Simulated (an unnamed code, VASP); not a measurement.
**Two plane-wave programs on ZnTeAs2**

Contents of POSCAR:

```
ZnTeAs2
1.0
    0.0000000000      6.1139490000      0.0000000000
    6.1139490000      0.0000000000      0.0000000000
    3.0569740000      3.0569740000     -6.0115100000
As Te Zn
4 2 2
Direct
    0.3750000000      0.3890000000      0.7500000000
    0.6110000000      0.1250000000      0.2500000000
    0.8750000000      0.8610000000      0.7500000000
    0.1390000000      0.6250000000      0.2500000000
    0.5000000000      0.5000000000      0.0000000000
    0.2500000000      0.7500000000      0.5000000000
    0.0000000000      0.0000000000      0.0000000000
    0.7500000000      0.2500000000      0.5000000000
```

The input INCAR.step1:

```
ALGO = Normal
EDIFF = 1E-4
ENCUT = 520
GGA = PE
ISMEAR = -1
LASPH = True
LCHARG = False
LREAL = False
LWAVE = True
NBANDS = 38
NELM = 80
PREC = Accurate
SIGMA = 0.1
```

INCAR.step2

```
ALGO = Normal
EDIFF = 1E-6
ENCUT = 520
ISIF = 2
ISMEAR = -1
ISTART = 1
LASPH = True
LCHARG = False
LMIXTAU = True
LREAL = False
LWAVE = False
METAGGA = R2SCAN
NBANDS = 38
NELM = 80
PREC = Accurate
SIGMA = 0.1
```

KPOINTS

```
k-points
0
Gamma
  6 6 6
```

Input for the unnamed code:

```yaml
crystal:
  lattice:
    - [0.0, 6.113949, 0.0]
    - [6.113949, 0.0, 0.0]
    - [3.056974, 3.056974, -6.01151]
  atoms:
    - { symbol: As, position: [0.375, 0.389, 0.75] }
    - { symbol: As, position: [0.611, 0.125, 0.25] }
    - { symbol: As, position: [0.875, 0.861, 0.75] }
    - { symbol: As, position: [0.139, 0.625, 0.25] }
    - { symbol: Te, position: [0.5, 0.5, 0.0] }
    - { symbol: Te, position: [0.25, 0.75, 0.5] }
    - { symbol: Zn, position: [0.0, 0.0, 0.0] }
    - { symbol: Zn, position: [0.75, 0.25, 0.5] }
  symmetry: { tolerance: 0.0003 }
kpoints:
  mp_grid: { grid: [6, 6, 6], shift: [0, 0, 0] }
  band_path:
    path:
      - [0.0, 0.0, 0.0]
      - [0.5, 0.5, 0.5]
      - [0.5, 0.5, 0.25]
      - [0.0, 0.5, 0.0]
      - [0.0, 0.0, 0.0]
      - [0.0, 0.0, -0.5]
      - [0.0, 0.37070358, -0.31464821]
      - [0.0, 0.62929642, 0.31464821]
      - [0.0, 0.0, 0.0]
      - [0.5, 0.5, 0.5]
      - [0.37070358, 0.62929642, 0.5]
    npoints: 6
magnetization:
  spin_polarized: false
scf:
  occupations: { method: fermi_dirac }
  lower_state_search: "off"
  max_iter: 200
hamiltonian:
  pseudopotentials: { kind: paw }
  xc: r2scan
basis:
  ecutwfc: 500
  fft_grid_basis: typed
output:
  forces: true
  stress: true
  eigenvalues: true
  bader: true
  populations: true
  elf: true
  write_potential: true
  volumetric_format: npy
  dos:
    e_range: [-12, 8]
    de: 0.05
    projected: { site_lists: { As: [As], Te: [Te], Zn: [Zn] } }
checkpoint:
  read: saved_state
```

Alike in both runs: task single point; functional r2SCAN; k mesh 6 × 6 × 6; no spin polarisation.

|  | VASP | unnamed code |
| --- | --- | --- |
| version | VASP 6.6.1 | unnamed code |
| potentials or method | VASP PAW PBE potentials, release 64 (As, Te, Zn) | PAW plane waves |
| plane-wave cutoff (eV) | 520 | 500 |
| occupations | fermi-dirac, width 0.1 eV | fermi-dirac |
| valence electrons in the cell | 56 | 116 |

|  | VASP | unnamed code | unnamed code less VASP |
| --- | --- | --- | --- |
| pressure (GPa) | 3.6 | 3.5 | -0.07 |
| traceless stress, the component that is largest in VASP (GPa) | 2.78 | 2.77 | -0.009 |
| rms of the force components (eV/Å) | 0.908 | 0.902 | -0.0055 |

VASP's potentials were made for PBE, not for r2SCAN. Atom by atom the forces differ by 0.006 eV/Å (rms over components). VASP's potentials hold 56 valence electrons a cell and the unnamed code's 116, so a difference there can come from the potentials and not from the codes.

Neither program's run includes spin-orbit coupling.
